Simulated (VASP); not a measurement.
# Cu14Pd (a cell with a defect) in VASP: a series of runs

Cu14Pd (a cell with a defect) is run at these levels: PBE; tasks: single point.

All numbers are computed with VASP 6.6.1; they aren't measurements. Logs are shortened: lines on timing, memory, paths and dates and some standing lists are left out, and cuts for length are marked.

## (1) The cell of the first run

The cell holds a defect, 15 atoms: a = 6.288 Å, b = 6.288 Å, c = 6.288 Å, α = 109.47°, β = 109.47°, γ = 109.47°.

## (2) Single point, PBE

INCAR

```
SYSTEM = Cu14Pd
ALGO = Normal
EDIFF = 1E-6
ENCUT = 520
GGA = PE
GGA_COMPAT = .False.
ISIF = 2
ISMEAR = 1
LASPH = .True.
LCHARG = .False.
LREAL = .False.
LWAVE = .False.
NBANDS = 95
NELM = 120
PREC = Accurate
SIGMA = 0.1
```

KPOINTS

```
k-points
0
Gamma
  4 4 4
  0 0 0
```

POSCAR

```
Cu14Pd
1.0
   -3.6303500600      3.6303500600      3.6303500600
    3.6303500600     -3.6303500600      3.6303500600
    3.6303500600      3.6303500600     -3.6303500600
Pd Cu
1 14
Direct
    0.0556067588      0.1116665041      0.0556146092
   -0.0225815689      0.2548079344      0.7204341060
    0.0168300574      0.4968504332      0.4796452053
   -0.0016418527      0.7505307904      0.2470800295
    0.2385454531     -0.0105777678      0.7508029405
    0.2754755006      0.2547674425      0.5339500235
    0.2462040809      0.7504207459     -0.0010874984
    0.4856106080     -0.0277287309      0.4864782930
    0.5339019566      0.2547960898      0.2771639052
    0.4788191142      0.4966235956      0.0175083667
    0.5030802732      0.7503821822      0.7517618012
    0.7501410208     -0.0106586140      0.2387152714
    0.7206464822      0.2548305218     -0.0210211133
    0.7632722614      0.5279047388      0.7643947427
    0.7514041222      0.7506259603      0.5040400980
```

Potentials or basis: VASP PAW PBE potentials, release 64 (Pd, Cu).

Started as:

```
$ cat potpaw_PBE.64/Pd/POTCAR potpaw_PBE.64/Cu/POTCAR > POTCAR
$ mpirun -np 1 vasp_std > vasp.out
```

OUTCAR:

```text
SYSTEM = Cu14Pd
   EDIFF = 1E-6
   ENCUT = 520
   GGA = PE
   ISIF = 2
   ISMEAR = 1
   LASPH = .True.
   LREAL = .False.
   NELM = 120
   PREC = Accurate

 ion  position               nearest neighbor table
   1  0.056  0.112  0.056-  13 2.52   6 2.52   9 2.52   2 2.52   5 2.58  12 2.59  15 2.88   7 2.88
                            11 2.88   4 2.88  14 3.00  10 3.08   3 3.09
   2  0.977  0.255  0.720-  12 2.48   3 2.49  14 2.51   6 2.52   1 2.52   8 2.54   7 2.55  10 2.59
                            15 2.60  13 2.65   5 2.71
   3  0.017  0.497  0.480-   2 2.49   9 2.49   4 2.50  11 2.50   5 2.54  13 2.59   6 2.59  12 2.61
                            15 2.67   7 2.67  14 2.77   1 3.09
   4  0.998  0.751  0.247-  14 2.48  12 2.50   3 2.50   8 2.51   7 2.55  13 2.55  15 2.59   5 2.59
                             6 2.60  10 2.67   1 2.88
   5  0.239  0.989  0.751-  13 2.48   6 2.48   7 2.50  15 2.50   3 2.54   1 2.58  11 2.59   4 2.59
                            10 2.61   8 2.63   9 2.71   2 2.71
   6  0.275  0.255  0.534-   5 2.48  10 2.49  14 2.51   2 2.52   1 2.52   8 2.54  11 2.55   3 2.59
                             4 2.60   9 2.65  12 2.70
   7  0.246  0.750  0.999-  14 2.48   5 2.50  10 2.50   8 2.51   4 2.55   2 2.55  11 2.59  12 2.59
                             9 2.60   3 2.67   1 2.88
   8  0.486  0.972  0.486-  11 2.50   4 2.51  15 2.51   7 2.51   2 2.54   9 2.54  13 2.54   6 2.54
                             5 2.63  12 2.63
   9  0.534  0.255  0.277-  12 2.48   3 2.49  14 2.51  13 2.52   1 2.52   8 2.54  15 2.55  10 2.59
                             7 2.60   6 2.65   5 2.71
  10  0.479  0.497  0.018-   6 2.49  13 2.49   7 2.50  15 2.50  12 2.54   2 2.59   9 2.59   5 2.61
                            11 2.67   4 2.67  14 2.76   1 3.08
  11  0.503  0.750  0.752-  14 2.48  12 2.50   3 2.50   8 2.50  15 2.55   6 2.55   5 2.59   7 2.59
                            13 2.60  10 2.67   1 2.88
  12  0.750  0.989  0.239-   9 2.48   2 2.48  11 2.50   4 2.50  10 2.54   1 2.59   7 2.59  15 2.59
                             3 2.61   8 2.63  13 2.70   6 2.70
  13  0.721  0.255  0.979-   5 2.48  10 2.49  14 2.51   1 2.52   9 2.52   8 2.54   4 2.55   3 2.59
                            11 2.60   2 2.65  12 2.70
  14  0.763  0.528  0.764-  11 2.48   4 2.48   7 2.48  15 2.48   9 2.51   2 2.51  13 2.51   6 2.51
                            10 2.76   3 2.77   1 3.00
  15  0.751  0.751  0.504-  14 2.48   5 2.50  10 2.50   8 2.51  11 2.55   9 2.55   4 2.59  12 2.59
                             2 2.60   3 2.67   1 2.88

  LATTYP: Found a body centered cubic cell.
 ALAT       =     7.2607001200

  Lattice vectors:

 A1 = (  -3.6303500600,   3.6303500600,   3.6303500600)
 A2 = (   3.6303500600,  -3.6303500600,   3.6303500600)
 A3 = (   3.6303500600,   3.6303500600,  -3.6303500600)

Analysis of symmetry for initial positions (statically):
=====================================================================
 Subroutine PRICEL returns:
 Original cell was already a primitive cell.

 Routine SETGRP: Setting up the symmetry group for a
 body centered cubic supercell.

 Subroutine GETGRP returns: Found  1 space group operations
 (whereof  1 operations were pure point group operations)
 out of a pool of 48 trial point group operations.

The static configuration has the point symmetry C_1 .

Analysis of symmetry for dynamics (positions and initial velocities):
=====================================================================
 Subroutine PRICEL returns:
 Original cell was already a primitive cell.

 Routine SETGRP: Setting up the symmetry group for a
 body centered cubic supercell.

 Subroutine GETGRP returns: Found  1 space group operations
 (whereof  1 operations were pure point group operations)
 out of a pool of 48 trial point group operations.

The dynamic configuration has the point symmetry C_1 .

 Subroutine INISYM returns: Found  1 space group operations
 (whereof  1 operations are pure point group operations),
 and found     1 'primitive' translations

----------------------------------------------------------------------------------------

                                     Primitive cell

  volume of cell :     191.3839

  direct lattice vectors                    reciprocal lattice vectors
    -3.630350060  3.630350060  3.630350060     0.000000000  0.137727765  0.137727765
     3.630350060 -3.630350060  3.630350060     0.137727765  0.000000000  0.137727765
     3.630350060  3.630350060 -3.630350060     0.137727765  0.137727765  0.000000000

  length of vectors
[... 59 lines left out ...]
 ===========================================

 Found     36 irreducible k-points:

 Following reciprocal coordinates:
            Coordinates               Weight
  0.000000  0.000000  0.000000      1.000000
  0.250000  0.000000  0.000000      2.000000
  0.000000  0.250000  0.000000      2.000000
  0.000000  0.000000  0.250000      2.000000
  0.250000  0.000000 -0.250000      2.000000
  0.250000 -0.250000  0.000000      2.000000
[... 16 lines left out ...]
  0.000000  0.500000 -0.250000      2.000000
 -0.250000  0.500000 -0.250000      2.000000
 [... further k-points ...]
   k-points           NKPTS =     36   k-points in BZ     NKDIM =     36   number of bands    NBANDS=     95
   number of dos      NEDOS =    301   number of ions     NIONS =     15
   total plane-waves  NPLWV = 110592
   dimension x,y,z NGX =    48 NGY =   48 NGZ =   48
   dimension x,y,z NGXF=    96 NGYF=   96 NGZF=   96
   ions per type =               1  14
   NGX,Y,Z   is equivalent  to a cutoff of  12.69, 12.69, 12.69 a.u.
   NGXF,Y,Z  is equivalent  to a cutoff of  25.38, 25.38, 25.38 a.u.
 SYSTEM =  Cu14Pd
   PREC   = accura    normal or accurate (medium, high low for compatibility)
   ISTART =      0    job   : 0-new  1-cont  2-samecut
   ICHARG =      2    charge: 1-file 2-atom 10-const
   ISPIN  =      1    spin polarized calculation?
   LNONCOLLINEAR =      F non collinear calculations
   LSORBIT =      F    spin-orbit coupling
   LASPH  =      T    aspherical Exc in radial PAW
   ENCUT  =  520.0 eV  38.22 Ry    6.18 a.u.  11.69 11.69 11.69*2*pi/ulx,y,z
   NELM   =    120;   NELMIN=  2; NELMDL= -5     # of ELM steps
   EDIFF  = 0.1E-05   stopping-criterion for ELM
   LREAL  =      F    real-space projection
   EDIFFG = 0.1E-04   stopping-criterion for IOM
   NSW    =      0    number of steps for IOM
   IBRION =     -1    ionic relax: 0-MD 1-quasi-New 2-CG
   NFREE  =      0    steps in history (QN), initial steepest desc. (CG)
   ISIF   =      2    stress and relaxation
   ISYM   =      2    0-nonsym 1-usesym 2-fastsym
   POTIM  = 0.5000    time-step for ionic-motion
   TEBEG  =    0.0;   TEEND  =   0.0 temperature during run
   PSTRESS=    0.0 pullay stress
   NELECT =     164.0000    total number of electrons
   NUPDOWN=      -1.0000    fix difference up-down
   EMIN   =  10.00;   EMAX   =-10.00  energy-range for DOS
   EFERMI =   0.00;   METHOD = LEGACY
   ISMEAR =     1;   SIGMA  =   0.10  broadening in eV -4-tet -1-fermi 0-gaus
   EFERMI_NEDOS =   21; number of points for ismear=-14 and -15
   IALGO  =     38    algorithm
   IMIX   =      4    mixing-type and parameters
     AMIX     =   0.40;   BMIX     =  1.00
     AMIX_MAG =   1.60;   BMIX_MAG =  1.00
  volume/ion in A,a.u.               =      12.76        86.10
  Fermi-wavevector in a.u.,A,eV,Ry     =   1.554966  2.938460 32.897796  2.417920
  Thomas-Fermi vector in A             =   2.658976
   LORBIT       =      0    0 simple, 1 ext, 2 COOP (PROOUT), +10 PAW based schemes
   GGA     = PE    functional components
   LHFCALC =     F    Hartree Fock is set to
   AEXX    =    0.0000 exact exchange contribution
   IVDW    =     0    specifies the selected vdW correction
   LEPSILON=     F    determine dielectric tensor
   LRPA    =     F    only Hartree local field effects (RPA)
 non-spin polarized calculation
 Methfessel and Paxton  Order N= 1 SIGMA  =   0.10
  energy-cutoff  :      520.00
  volume of cell :      191.38
 maximum number of plane-waves:      5233
 NGX is ok and might be reduce to    48
   NGX = 23   NGY = 23   NGZ = 23

 number of electron     163.9999980 magnetization

 Free energy of the ion-electron system (eV)
  ---------------------------------------------------
  ext. energy  EPLUGINS =         0.00000000
  ---------------------------------------------------
  free energy    TOTEN  =       -56.34208833 eV

  energy without entropy =      -56.33927594  energy(sigma->0) =      -56.34115087

 E-fermi :   7.0844     XC(G=0): -12.3601

 val. band max:        7.0754263399   @ k =  -0.0000   0.2500   0.5000
 cond. band min:       7.1156508502   @ k =   0.2500   0.0000  -0.2500
 fundamental gap:      0.0402245103
 Fermi energy:         7.0843688792

 k-point     1 :       0.0000    0.0000    0.0000
  band No.  band energies     occupation
      1      -1.8193      2.00000
      2       2.2007      2.00000
      3       2.2125      2.00000
      4       2.2811      2.00000
      5       2.3687      2.00000
      6       2.4415      2.00000
[... 2317 lines left out ...]
     93      12.0540      0.00000
     94      12.4612      0.00000

 [... further k-points ...]

 [bands above 94 left out]

------------------------ aborting loop because EDIFF is reached ----------------------------------------

  FORCE on cell =-STRESS in cart. coord.  units (eV):
  Direction    XX          YY          ZZ          XY          YZ          ZX
  --------------------------------------------------------------------------------------
  -------------------------------------------------------------------------------------
  Total       -1.1948652      2.5214581     -1.2215949     -0.0067640      0.0022426     -1.1907742
  in kB      -10.0028556     21.1084739    -10.2266242     -0.0566253      0.0187737     -9.9686075
  external PRESSURE =       0.2929980 kB  Pullay stress =       0.0000000 kB

 VOLUME and BASIS-vectors are now :
 -----------------------------------------------------------------------------
  energy-cutoff  :      520.00
  volume of cell :      191.38
      direct lattice vectors                 reciprocal lattice vectors
    -3.630350060  3.630350060  3.630350060     0.000000000  0.137727765  0.137727765
     3.630350060 -3.630350060  3.630350060     0.137727765  0.000000000  0.137727765
     3.630350060  3.630350060 -3.630350060     0.137727765  0.137727765  0.000000000

 POSITION                                       TOTAL-FORCE (eV/Angst)
 -----------------------------------------------------------------------------------
      0.40542     -0.00162      0.40536        -0.642664      0.004179     -0.655439
     -0.00790      5.23876      1.85799         0.099525      0.109104      0.044246
      3.48392     -0.00136      0.12356        -0.015797     -0.000498      0.027949
     -0.00271      1.79669      5.45209         0.057806     -0.025588      0.046713
      5.45162     -0.00027      1.73228        -0.087352     -0.001684      0.143585
      1.86325      2.01360     -0.01346         0.043328     -0.087095      0.100325
      5.45689      1.79592     -0.00831         0.048020     -0.021386      0.058371
      3.53284     -0.00066      3.52654         0.068914     -0.002641      0.071164
     -0.00705      2.01945      1.85705         0.097519     -0.108731      0.048613
      0.12820     -0.00108      3.47764         0.020581      0.002125     -0.019521
      3.62695      1.83137      1.82135         0.057776      0.025947      0.046863
      1.73500     -0.00176      5.44831         0.132755      0.001231     -0.089332
      1.86296      5.24511     -0.01271         0.049468      0.084920      0.096977
      1.92055      3.62949      1.91240         0.025580     -0.002018      0.023998
      1.82702      1.83267      3.62305         0.044540      0.022134      0.055490
 -----------------------------------------------------------------------------------
    total drift:                                0.000076     -0.000211     -0.000026

  FREE ENERGIE OF THE ION-ELECTRON SYSTEM (eV)
  ---------------------------------------------------
  free  energy   TOTEN  =       -56.3420883311 eV

  energy  without entropy=      -56.3392759374  energy(sigma->0) =      -56.34115087
```

Wall time 46 min (1 thread of Intel Xeon 8259CL, shared host); peak memory 0.63 GiB.

What came out:

| Quantity | Value |
| --- | --- |
| Free energy | -56.3421 eV |
| Pressure | 0.0 GPa |
| Largest force | 0.918 eV/Å |
| Band gap on the k mesh | zero (bands 82 and 83 overlap by 1.49 eV) |

Forces on the atoms (eV/Å):
```
Pd  -0.643  0.004 -0.655
Cu   0.100  0.109  0.044
Cu  -0.016  0.000  0.028
Cu   0.058 -0.026  0.047
Cu  -0.087 -0.002  0.144
Cu   0.043 -0.087  0.100
Cu   0.048 -0.021  0.058
Cu   0.069 -0.003  0.071
Cu   0.098 -0.109  0.049
Cu   0.021  0.002 -0.020
Cu   0.058  0.026  0.047
Cu   0.133  0.001 -0.089
Cu   0.049  0.085  0.097
Cu   0.026 -0.002  0.024
Cu   0.045  0.022  0.055
```

## (3) Single point, PBE

INCAR is that of step 2.

KPOINTS is that of step 2.

POSCAR is that of step 2.

Potentials or basis: VASP PAW PBE potentials, release 64 (Pd, Cu).

Started as:

```
$ cat potpaw_PBE.64/Pd/POTCAR potpaw_PBE.64/Cu/POTCAR > POTCAR
$ mpirun -np 1 vasp_std > vasp.out
```

It took 18 min on 1 thread of Intel Xeon Platinum 8488C (Sapphire Rapids), shared host; peak memory 0.63 GiB.

Results (log left out):

```
Free energy            : -56.3421 eV
Pressure               : 0.0 GPa
Largest force          : 0.918 eV/Å
Band gap on the k mesh : zero (bands 82 and 83 overlap by 1.49 eV)
```

Forces on the atoms (eV/Å):
```
Pd  -0.643  0.004 -0.655
Cu   0.100  0.109  0.044
Cu  -0.016  0.000  0.028
Cu   0.058 -0.026  0.047
Cu  -0.087 -0.002  0.144
Cu   0.043 -0.087  0.100
Cu   0.048 -0.021  0.058
Cu   0.069 -0.003  0.071
Cu   0.098 -0.109  0.049
Cu   0.021  0.002 -0.020
Cu   0.058  0.026  0.047
Cu   0.133  0.001 -0.089
Cu   0.049  0.085  0.097
Cu   0.026 -0.002  0.024
Cu   0.045  0.022  0.055
```

Stress tensor (GPa, compression positive):
```
-1.00 -0.01 -1.00
-0.01  2.11  0.00
-1.00  0.00 -1.02
```

Levels at points of the mesh, in eV from the Fermi level:
| k point | band 78 | band 79 | band 80 | band 81 | band 82 | band 83 | band 84 | band 85 | band 86 | band 87 |
| --- | --- | --- | --- | --- | --- | --- | --- | --- | --- | --- |
| (0.00, 0.00, 0.00) | -0.44 | -0.44 | -0.35 | -0.25 | -0.22 | -0.09 | -0.07 | 0.13 | 0.17 | 0.19 |
| (0.50, 0.00, 0.00) | -1.41 | -1.35 | -1.17 | -1.11 | 0.14 | 0.43 | 0.65 | 1.16 | 2.14 | 2.35 |
| (0.00, 0.50, 0.00) | -1.48 | -1.27 | -1.13 | -1.02 | 0.32 | 0.37 | 0.82 | 0.83 | 2.08 | 2.16 |
| (0.00, 0.00, 0.50) | -1.41 | -1.35 | -1.17 | -1.11 | 0.14 | 0.43 | 0.65 | 1.16 | 2.13 | 2.35 |
| (0.50, 0.00, 0.50) | -1.35 | -1.24 | -1.23 | -1.07 | 0.13 | 0.36 | 0.46 | 1.20 | 2.16 | 2.42 |
| (0.50, 0.50, 0.00) | -1.41 | -1.35 | -1.17 | -1.11 | 0.14 | 0.43 | 0.65 | 1.16 | 2.13 | 2.35 |
| (0.00, 0.50, 0.50) | -1.41 | -1.35 | -1.17 | -1.11 | 0.14 | 0.43 | 0.65 | 1.16 | 2.14 | 2.35 |
| (0.50, 0.50, 0.50) | -1.46 | -1.35 | -1.26 | -1.16 | -0.46 | -0.20 | -0.14 | 0.07 | 3.71 | 3.90 |
